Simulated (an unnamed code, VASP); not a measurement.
# One calculation of BN, two programs

File INCAR:

```
SYSTEM = BN
PREC = Accurate ; ENCUT = 520
EDIFF = 1E-6 ; ISMEAR = 0
SIGMA = 0.02 ; LREAL = .FALSE.
LASPH = .TRUE. ; NELM = 120
ALGO = Normal ; ISIF = 2
LWAVE = .FALSE. ; LCHARG = .TRUE.
LDIPOL = .TRUE. ; IDIPOL = 3
DIPOL = 0.5 0.5 0.500 ; GGA = PE
LELF = .TRUE. ; LVHAR = .TRUE.
LVACPOTAV = .TRUE. ; NBANDS = 11
GGA_COMPAT = .FALSE. ; NELMDL = -8
```

Contents of KPOINTS:

```
Automatic mesh
0
G
  12 12 1
  0 0 0
```

File POSCAR:

```
BN
1.0
    2.5170000000      0.0000000000      0.0000000000
   -1.2585000000      2.1797859413      0.0000000000
    0.0000000000      0.0000000000     28.0000000000
B N
1 1
Direct
    0.3333333333      0.6666666667      0.5000000000
    0.6666666667      0.3333333333      0.5000000000
```

Input for the unnamed code:

```yaml
crystal:
  lattice:
    - [2.517, 0.0, 0.0]
    - [-1.2585, 2.1797859413, 0.0]
    - [0.0, 0.0, 28.0]
  atoms:
    - { symbol: B, position: [0.3333333333, 0.6666666667, 0.5] }
    - { symbol: "N", position: [0.6666666667, 0.3333333333, 0.5] }
  periodic: [true, true, false]
basis:
  ecutwfc: 420
kpoints:
  mp_grid: { grid: [12, 12, 1] }
hamiltonian:
  xc: pbe
scf:
  occupations: { method: gaussian, width: 0.02 }
output:
  forces: true
  stress: true
  eigenvalues: true
```

Alike in both runs: task single point; functional PBE; k mesh 12 × 12 × 1; occupations gaussian, width 0.02 eV; no spin polarisation.

|  | VASP | unnamed code |
| --- | --- | --- |
| version | VASP 6.6.1 | unnamed code |
| potentials or method | VASP PAW PBE potentials, release 64 (B, N) | scalar-relativistic, plane waves, PAW |
| plane-wave cutoff (eV) | 520 | 420 |
| valence electrons in the cell | 8 | 8 |

|  | VASP | unnamed code | unnamed code less VASP |
| --- | --- | --- | --- |
| gap on the k mesh at the Fermi level (eV) | 4.65 | 4.65 | +0.003 |
| least direct gap on the mesh (eV) | 4.65 | 4.65 | +0.003 |

Time and hardware:

- unnamed code: 1.7 s of wall time on 1 thread of an AMD EPYC 9R45 (Zen 5), started by `dft run input.yaml --threads 1 --pin off --max-ram 3072MiB --backend cpu --events-out ev --progress --plain --runs-dir out`.

Each time is that of a single run on a shared host, so it is rough. A time includes anything else that the run computed. The unnamed code was a development build. These times show the scale of the cost.
